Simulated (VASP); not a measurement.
# C4F (Im-3m) in VASP: a series of runs

The runs below take C4F through single point, with PBE+D3(BJ).

All numbers are computed with VASP 6.6.1; they aren't measurements. Logs are shortened: lines on timing, memory, paths and dates and some standing lists are left out, and cuts for length are marked.

## 1. The cell of the first run

Symmetry: Im-3m, No. 229, cubic system. Conventional cell: a = 4.566 Å, b = 4.566 Å, c = 4.566 Å, α = 90.00°, β = 90.00°, γ = 90.00°. Within 2.6 Å of C (site symmetry -3m) lie 2 F at 1.98 Å and 6 C at 2.28 Å. Within 2.6 Å of F (site symmetry m-3m) lie 8 C at 1.98 Å.

The cell was generated, and may not be a known phase.

## 2. Single point, PBE+D3(BJ), collinear spin

INCAR reads:

```
  PREC = Accurate
  ENCUT = 600
  EDIFF = 1E-6
  ISMEAR = 0
  SIGMA = 0.1
  LREAL = False
  LASPH = True
  NELM = 200
  ALGO = Normal
  ISIF = 2
  LWAVE = False
  LCHARG = False
  ISPIN = 2
  MAGMOM = 1 1 1 1 1
  LORBIT = 11
  GGA = PE
  IVDW = 12
  NBANDS = 24
  GGA_COMPAT = False
```

KPOINTS reads:

```
Automatic mesh
0
Gamma
  6 6 6
```

POSCAR reads:

```
C4F
1.0
   -2.2827518273      2.2827518273      2.2827518273
    2.2827518273     -2.2827518273      2.2827518273
    2.2827518273      2.2827518273     -2.2827518273
C F
4 1
Direct
    0.5000000000      0.5000000000      0.5000000000
    0.0000000000      0.0000000000      0.5000000000
    0.0000000000      0.5000000000      0.0000000000
    0.5000000000      0.0000000000      0.0000000000
    0.0000000000      0.0000000000      0.0000000000
```

Potentials or basis: VASP PAW PBE potentials, release 64 (C, F).

Run with:

```sh
$ cat potpaw_PBE.64/C/POTCAR potpaw_PBE.64/F/POTCAR > POTCAR
$ mpirun -np 1 vasp_std > vasp.out
```

OUTCAR:

```text
PREC = Accurate
   ENCUT = 600
   EDIFF = 1E-6
   ISMEAR = 0
   LREAL = False
   LASPH = True
   NELM = 200
   ISIF = 2
   ISPIN = 2
   LORBIT = 11
   GGA = PE
   IVDW = 12
 IVDW          = 12

 ion  position               nearest neighbor table
   1  0.500  0.500  0.500-   5 1.98   5 1.98
   2  0.000  0.000  0.500-   5 1.98   5 1.98
   3  0.000  0.500  0.000-   5 1.98   5 1.98
   4  0.500  0.000  0.000-   5 1.98   5 1.98
   5  0.000  0.000  0.000-   1 1.98   2 1.98   3 1.98   4 1.98   2 1.98   3 1.98   4 1.98   1 1.98

  LATTYP: Found a body centered cubic cell.
 ALAT       =     4.5655036546

  Lattice vectors:

 A1 = (  -2.2827518273,   2.2827518273,   2.2827518273)
 A2 = (   2.2827518273,  -2.2827518273,   2.2827518273)
 A3 = (   2.2827518273,   2.2827518273,  -2.2827518273)

Analysis of symmetry for initial positions (statically):
=====================================================================
 Subroutine PRICEL returns:
 Original cell was already a primitive cell.

 Routine SETGRP: Setting up the symmetry group for a
 body centered cubic supercell.

 Subroutine GETGRP returns: Found 48 space group operations
 (whereof 48 operations were pure point group operations)
 out of a pool of 48 trial point group operations.

The static configuration has the point symmetry O_h .

Analysis of symmetry for dynamics (positions and initial velocities):
=====================================================================
 Subroutine PRICEL returns:
 Original cell was already a primitive cell.

 Routine SETGRP: Setting up the symmetry group for a
 body centered cubic supercell.

 Subroutine GETGRP returns: Found 48 space group operations
 (whereof 48 operations were pure point group operations)
 out of a pool of 48 trial point group operations.

The dynamic configuration has the point symmetry O_h .

Analysis of structural, dynamic, and magnetic symmetry:
=====================================================================
 Subroutine PRICEL returns:
 Original cell was already a primitive cell.

 Routine SETGRP: Setting up the symmetry group for a
 body centered cubic supercell.

 Subroutine GETGRP returns: Found 48 space group operations
 (whereof 48 operations were pure point group operations)
 out of a pool of 48 trial point group operations.

The overall configuration has the point symmetry O_h .

 Subroutine INISYM returns: Found 48 space group operations
 (whereof 48 operations are pure point group operations),
 and found     1 'primitive' translations

----------------------------------------------------------------------------------------

                                     Primitive cell

  volume of cell :      47.5813

  direct lattice vectors                    reciprocal lattice vectors
    -2.282751827  2.282751827  2.282751827     0.000000000  0.219033884  0.219033884
     2.282751827 -2.282751827  2.282751827     0.219033884  0.000000000  0.219033884
     2.282751827  2.282751827 -2.282751827     0.219033884  0.219033884  0.000000000

  length of vectors
     3.953842146  3.953842146  3.953842146     0.309760690  0.309760690  0.309760690

  position of ions in fractional coordinates (direct lattice)
     0.500000000  0.500000000  0.500000000
     0.000000000  0.000000000  0.500000000
     0.000000000  0.500000000  0.000000000
     0.500000000  0.000000000  0.000000000
     0.000000000  0.000000000  0.000000000

  ion indices of the primitive-cell ions
   primitive index   ion index
                 1           1
                 2           2
                 3           3
                 4           4
                 5           5

----------------------------------------------------------------------------------------

 KPOINTS: Automatic mesh

Automatic generation of k-mesh.
 Grid dimensions read from file:
 generate k-points for:    6    6    6

 Generating k-lattice:

  Cartesian coordinates                     Fractional coordinates (reciprocal lattice)
     0.000000000  0.036505647  0.036505647     0.166666667  0.000000000  0.000000000
     0.036505647  0.000000000  0.036505647     0.000000000  0.166666667  0.000000000
     0.036505647  0.036505647  0.000000000     0.000000000  0.000000000  0.166666667

  Length of vectors
     0.051626782  0.051626782  0.051626782

  Shift w.r.t. Gamma in fractional coordinates (k-lattice)
     0.000000000  0.000000000  0.000000000

 Subroutine IBZKPT returns following result:
 ===========================================

 Found     16 irreducible k-points:

 Following reciprocal coordinates:
            Coordinates               Weight
  0.000000  0.000000  0.000000      1.000000
  0.166667  0.000000  0.000000     12.000000
  0.333333  0.000000  0.000000     12.000000
  0.500000  0.000000  0.000000      6.000000
  0.166667  0.166667  0.000000     24.000000
  0.333333  0.166667  0.000000     48.000000
[... 8 lines left out ...]
  0.500000  0.500000  0.333333     12.000000
  0.500000  0.500000  0.500000      1.000000
   k-points           NKPTS =     16   k-points in BZ     NKDIM =     16   number of bands    NBANDS=     24
   number of dos      NEDOS =    301   number of ions     NIONS =      5
   total plane-waves  NPLWV =  32768
   dimension x,y,z NGX =    32 NGY =   32 NGZ =   32
   dimension x,y,z NGXF=    64 NGYF=   64 NGZF=   64
   ions per type =               4   1
   NGX,Y,Z   is equivalent  to a cutoff of  13.45, 13.45, 13.45 a.u.
   NGXF,Y,Z  is equivalent  to a cutoff of  26.91, 26.91, 26.91 a.u.
 SYSTEM =  unknown system
   PREC   = accura    normal or accurate (medium, high low for compatibility)
   ISTART =      0    job   : 0-new  1-cont  2-samecut
   ICHARG =      2    charge: 1-file 2-atom 10-const
   ISPIN  =      2    spin polarized calculation?
   LNONCOLLINEAR =      F non collinear calculations
   LSORBIT =      F    spin-orbit coupling
   LASPH  =      T    aspherical Exc in radial PAW
   ENCUT  =  600.0 eV  44.10 Ry    6.64 a.u.   7.90  7.90  7.90*2*pi/ulx,y,z
   NELM   =    200;   NELMIN=  2; NELMDL= -5     # of ELM steps
   EDIFF  = 0.1E-05   stopping-criterion for ELM
   LREAL  =      F    real-space projection
   EDIFFG = 0.1E-04   stopping-criterion for IOM
   NSW    =      0    number of steps for IOM
   IBRION =     -1    ionic relax: 0-MD 1-quasi-New 2-CG
   NFREE  =      0    steps in history (QN), initial steepest desc. (CG)
   ISIF   =      2    stress and relaxation
   ISYM   =      2    0-nonsym 1-usesym 2-fastsym
   POTIM  = 0.5000    time-step for ionic-motion
   TEBEG  =    0.0;   TEEND  =   0.0 temperature during run
   PSTRESS=    0.0 pullay stress
   NELECT =      23.0000    total number of electrons
   NUPDOWN=      -1.0000    fix difference up-down
   EMIN   =  10.00;   EMAX   =-10.00  energy-range for DOS
   EFERMI =   0.00;   METHOD = LEGACY
   ISMEAR =     0;   SIGMA  =   0.10  broadening in eV -4-tet -1-fermi 0-gaus
   EFERMI_NEDOS =   21; number of points for ismear=-14 and -15
   IALGO  =     38    algorithm
   IMIX   =      4    mixing-type and parameters
     AMIX     =   0.40;   BMIX     =  1.00
     AMIX_MAG =   1.60;   BMIX_MAG =  1.00
  volume/ion in A,a.u.               =       9.52        64.22
  Fermi-wavevector in a.u.,A,eV,Ry     =   1.284810  2.427938 22.459620  1.650736
  Thomas-Fermi vector in A             =   2.416981
   LORBIT       =     11    0 simple, 1 ext, 2 COOP (PROOUT), +10 PAW based schemes
   GGA     = PE    functional components
   LHFCALC =     F    Hartree Fock is set to
   AEXX    =    0.0000 exact exchange contribution
   IVDW    =    12    specifies the selected vdW correction
   LEPSILON=     F    determine dielectric tensor
   LRPA    =     F    only Hartree local field effects (RPA)
 spin polarized calculation
 Gauss-broadening in eV      SIGMA  =   0.10
  energy-cutoff  :      600.00
  volume of cell :       47.58
 maximum number of plane-waves:      1638
   NGX = 15   NGY = 15   NGZ = 15

 number of electron      23.0000010 magnetization       0.0061089

 number of electron      23.0000010 magnetization      -0.0003624

 Free energy of the ion-electron system (eV)
  ---------------------------------------------------
  ext. energy  EPLUGINS =         0.00000000
  ---------------------------------------------------
  free energy    TOTEN  =       -18.39987834 eV

  energy without entropy =      -18.39311947  energy(sigma->0) =      -18.39649890

 E-fermi :   3.7669     XC(G=0): -11.1158

 val. band max:        3.7597656632   @ k =   0.3333   0.0000   0.0000
 cond. band min:       3.7820054684   @ k =   0.1667   0.1667   0.1667
 fundamental gap:      0.0222398052
 Fermi energy:         3.7669465395

 spin component 1

 k-point     1 :       0.0000    0.0000    0.0000
  band No.  band energies     occupation
      1     -22.3882      1.00000
      2      -8.8169      1.00000
      3      -5.3972      1.00000
      4      -5.3972      1.00000
      5      -5.3972      1.00000
      6      -2.7699      1.00000
[... 15 lines left out ...]
     22      12.2946      0.00000
     23      17.3240      0.00000

 k-point     2 :       0.1667    0.0000    0.0000
  band No.  band energies     occupation
      1     -22.3678      1.00000
      2      -8.8977      1.00000
      3      -5.8567      1.00000
      4      -5.5847      1.00000
      5      -5.3686      1.00000
      6      -3.1887      1.00000
[... 15 lines left out ...]
     22      13.3527      0.00000
     23      17.9478      0.00000
[... 336 lines left out ...]
     22      19.9699      0.00000
     23      20.6561      0.00000

 k-point    16 :       0.5000    0.5000    0.5000
  band No.  band energies     occupation
      1     -22.2535      1.00000
      2      -8.1353      1.00000
      3      -8.1353      1.00000
      4      -8.1353      1.00000
      5      -1.9098      1.00000
      6      -1.9098      1.00000
[... 15 lines left out ...]
     22      19.8061      0.00000
     23      19.8061      0.00000
 Fermi energy:         3.7669465395

 spin component 2

 k-point     1 :       0.0000    0.0000    0.0000
  band No.  band energies     occupation
      1     -22.3884      1.00000
      2      -8.8170      1.00000
      3      -5.3974      1.00000
      4      -5.3974      1.00000
      5      -5.3974      1.00000
      6      -2.7699      1.00000
[... 15 lines left out ...]
     22      12.2945      0.00000
     23      17.3238      0.00000

 k-point     2 :       0.1667    0.0000    0.0000
  band No.  band energies     occupation
      1     -22.3680      1.00000
      2      -8.8978      1.00000
      3      -5.8568      1.00000
      4      -5.5849      1.00000
      5      -5.3687      1.00000
      6      -3.1888      1.00000
[... 15 lines left out ...]
     22      13.3526      0.00000
     23      17.9476      0.00000
[... 336 lines left out ...]
     22      19.9698      0.00000
     23      20.6560      0.00000

 k-point    16 :       0.5000    0.5000    0.5000
  band No.  band energies     occupation
      1     -22.2536      1.00000
      2      -8.1354      1.00000
      3      -8.1354      1.00000
      4      -8.1354      1.00000
      5      -1.9099      1.00000
      6      -1.9099      1.00000
[... 15 lines left out ...]
     22      19.8060      0.00000
     23      19.8060      0.00000
 [bands above 23 left out]

------------------------ aborting loop because EDIFF is reached ----------------------------------------

 Edisp (eV)   -0.97411

 E8    (eV) :    -0.2746

  FORCE on cell =-STRESS in cart. coord.  units (eV):
  Direction    XX          YY          ZZ          XY          YZ          ZX
  --------------------------------------------------------------------------------------
  -------------------------------------------------------------------------------------
  Total      -0.06914    -0.06914    -0.06914     0.00000     0.00000    -0.00000
  in kB      -2.32801    -2.32801    -2.32801     0.00000     0.00000    -0.00000
  external pressure =       -2.33 kB  Pullay stress =        0.00 kB

 VOLUME and BASIS-vectors are now :
 -----------------------------------------------------------------------------
  energy-cutoff  :      600.00
  volume of cell :       47.58
      direct lattice vectors                 reciprocal lattice vectors
    -2.282751827  2.282751827  2.282751827     0.000000000  0.219033884  0.219033884
     2.282751827 -2.282751827  2.282751827     0.219033884  0.000000000  0.219033884
     2.282751827  2.282751827 -2.282751827     0.219033884  0.219033884  0.000000000

 POSITION                                       TOTAL-FORCE (eV/Angst)
 -----------------------------------------------------------------------------------
      1.14138      1.14138      1.14138        -0.000000     -0.000000     -0.000000
      1.14138      1.14138     -1.14138        -0.000000      0.000000     -0.000000
      1.14138     -1.14138      1.14138         0.000000      0.000000      0.000000
     -1.14138      1.14138      1.14138         0.000000     -0.000000     -0.000000
      0.00000      0.00000      0.00000         0.000000      0.000000      0.000000
 -----------------------------------------------------------------------------------
    total drift:                               -0.000000     -0.000000      0.000000

  FREE ENERGIE OF THE ION-ELECTRON SYSTEM (eV)
  ---------------------------------------------------
  free  energy   TOTEN  =       -19.3739924412 eV

  energy  without entropy=      -19.3672335742  energy(sigma->0) =      -19.37061301

 total charge

# of ion       s       p       d       tot
------------------------------------------
    1        1.049   0.944   0.000   1.993
    2        1.049   0.944   0.000   1.993
    3        1.049   0.944   0.000   1.993
    4        1.049   0.944   0.000   1.993
    5        1.798   4.206   0.000   6.004
--------------------------------------------------
tot          5.995   7.982   0.000  13.976

 magnetization (x)

# of ion       s       p       d       tot
------------------------------------------
    1       -0.000  -0.000   0.000  -0.000
    2       -0.000  -0.000   0.000  -0.000
    3       -0.000  -0.000   0.000  -0.000
    4       -0.000  -0.000   0.000  -0.000
    5        0.000   0.000   0.000   0.000
--------------------------------------------------
tot          0.000  -0.000   0.000  -0.000
```

It took 37 s on 1 thread of Intel Xeon (Emerald Rapids), shared host; peak memory 0.21 GiB.

Results:

| Item | Value |
| --- | --- |
| Free energy | -19.3740 eV |
| Pressure | -0.2 GPa |
| Net moment | 0.00 μB per cell |
| Valence electrons inside the program's atomic spheres | C 1.99; F 6.00 |
| Dispersion energy per atom | -0.195 eV |

Levels at points of the mesh, in eV from the Fermi level:
Spin up:
```
           k point  band 7  band 8  band 9  band 10  band 11  band 12  band 13  band 14  band 15  band 16
(0.00, 0.00, 0.00)   -6.54   -6.54   -2.82    -2.82    -2.82     0.84     0.84     0.84     4.92     4.92
(0.50, 0.00, 0.00)   -4.59   -3.61   -2.76    -2.22    -0.23     0.70     1.06     1.15     1.79     2.91
(0.50, 0.50, 0.50)   -4.17   -4.17   -4.17    -2.78    -2.46    -1.04    -1.04    -1.04     5.03     5.03
```
Spin down:
```csv
k point,band 9,band 10,band 11,band 12,band 13,band 14
"(0.00, 0.00, 0.00)",-2.82,-2.82,-2.82,0.84,0.84,0.84
"(0.50, 0.00, 0.00)",-2.76,-2.22,-0.23,0.70,1.06,1.15
"(0.50, 0.50, 0.50)",-4.17,-2.78,-2.46,-1.04,-1.04,-1.04
```

## 3. Single point, PBE+D3(BJ), collinear spin

This run uses another cell than the first one, of 13.83 Å³/atom.

INCAR reads:

```
ALGO     = Normal         # electronic algorithm
EDIFF    = 1E-6           # SCF threshold, eV
ENCUT    = 600            # plane-wave cutoff, eV
GGA      = PE             # functional
GGA_COMPAT= False        
ISIF     = 2              # what is computed and relaxed
ISMEAR   = 0              # smearing method
ISPIN    = 2              # spin polarisation
IVDW     = 12             # dispersion correction
LASPH    = True           # aspherical terms in the spheres
LCHARG   = False          # write CHGCAR
LORBIT   = 11             # projections on sites
LREAL    = False          # projectors in reciprocal space
LWAVE    = False          # write WAVECAR
MAGMOM   = 1 1 1 1 1      # initial moments
NBANDS   = 24             # bands
NELM     = 200            # most SCF steps
PREC     = Accurate       # precision mode
SIGMA    = 0.1            # smearing width, eV
```

KPOINTS reads:

```
k-points
0
Gamma
  6 6 6
```

Edit POSCAR of step 2 so:

```diff
@@ -2,5 +2,5 @@
 1.0
-   -2.2827518273      2.2827518273      2.2827518273
-    2.2827518273     -2.2827518273      2.2827518273
-    2.2827518273      2.2827518273     -2.2827518273
+   -2.5858910600      2.5858910600      2.5858910600
+    2.5858910600     -2.5858910600      2.5858910600
+    2.5858910600      2.5858910600     -2.5858910600
 C F
```

Potentials or basis: VASP PAW PBE potentials, release 64 (C, F).

Run with:

```sh
$ cat potpaw_PBE.64/C/POTCAR potpaw_PBE.64/F/POTCAR > POTCAR
$ mpirun -np 1 vasp_std > vasp.out
```

It took 64 s on 1 thread of Intel Xeon (Emerald Rapids), shared host; peak memory 0.26 GiB.

It converged, with:

```
Free energy                                           : -17.2596 eV
Pressure                                              : -20.6 GPa
Net moment                                            : 0.00 μB per cell
Valence electrons inside the program's atomic spheres : C 1.92; F 5.93
Dispersion energy per atom                            : -0.157 eV
```

Levels at points of the mesh, in eV from the Fermi level:
Spin up:
```tsv
k point	band 8	band 9	band 10	band 11	band 12	band 13	band 14	band 15	band 16	band 17
(0.00, 0.00, 0.00)	-6.19	-1.65	-1.65	-1.65	0.53	0.53	0.53	3.29	3.29	3.29
(0.50, 0.00, 0.00)	-3.69	-1.71	-1.23	0.17	0.26	0.62	1.07	1.36	1.56	2.00
(0.50, 0.50, 0.50)	-3.65	-3.45	-3.45	-1.91	-0.47	-0.47	-0.47	3.43	3.43	3.43
```
Spin down:
```
           k point  band 8  band 9  band 10  band 11  band 12  band 13  band 14  band 15  band 16  band 17
(0.00, 0.00, 0.00)   -6.19   -1.65    -1.65    -1.65     0.53     0.53     0.53     3.29     3.29     3.29
(0.50, 0.00, 0.00)   -3.69   -1.71    -1.23     0.17     0.26     0.62     1.07     1.35     1.56     2.00
(0.50, 0.50, 0.50)   -3.65   -3.45    -3.45    -1.92    -0.47    -0.47    -0.47     3.43     3.43     3.43
```

Caveat: the cell stands under tension.
